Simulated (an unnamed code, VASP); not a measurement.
**One calculation of HfTe5Mo, two programs**

```
Hf Te Mo
1.0
     5.87582    0.00000    0.00000
    -2.93791    5.08861    0.00000
     0.00000    0.00000    6.83613
Hf Te Mo
1 5 1
Direct
  0.00000 0.00000 0.00000
  0.33333 0.66667 0.00000
  0.66667 0.33333 0.00000
  0.50000 0.00000 0.50000
  0.00000 0.50000 0.50000
  0.50000 0.50000 0.50000
  0.00000 0.00000 0.50000
```

Alike in both runs: task relaxation of cell and atoms; functional PBE; k mesh 3 × 3 × 3; occupations gaussian, width 0.2 eV; no spin polarisation.

|  | VASP | unnamed code |
| --- | --- | --- |
| version | VASP 6.6.1 | unnamed code |
| potentials or method | VASP PAW PBE potentials, release 64 (Hf_pv, Te, Mo_sv) | scalar-relativistic, plane waves, PAW |
| plane-wave cutoff (eV) | 500 | 420 |
| valence electrons in the cell | 54 | 120 |

|  | VASP | unnamed code | unnamed code less VASP |
| --- | --- | --- | --- |
| gap on the k mesh at the Fermi level, each at its own relaxed structure (eV) | none | none | - |
| relaxed volume (Å³/atom) | 25.71 | 26.20 | +0.486 |
| relaxed length of the cell vector where the two differ most in proportion (Å) | 5.356 | 6.024 | +0.6679 |

A gap of «none» marks a metal or a gap that the smearing closes. One of these differences is far larger than is usual between the two programs; its cause wasn't traced. VASP's potentials hold 54 valence electrons a cell and the unnamed code's 120, so a difference there can come from the potentials and not from the codes.

The k mesh is coarse, so the values compare programs but aren't converged. Spin-orbit coupling is off throughout.

Cost of the runs:

- unnamed code: 54 s of wall time on 1 thread of an Intel Xeon Platinum 8259CL (Skylake/Cascade Lake), started by `dft run input.yaml --threads 1 --pin off --max-ram 2560MiB --backend cpu --events-out ev --progress --plain --runs-dir out`.

Each run was timed once on a shared host, so it is rough. The unnamed code's time covers its whole relaxation, of 6 steps. The unnamed code was a development build.
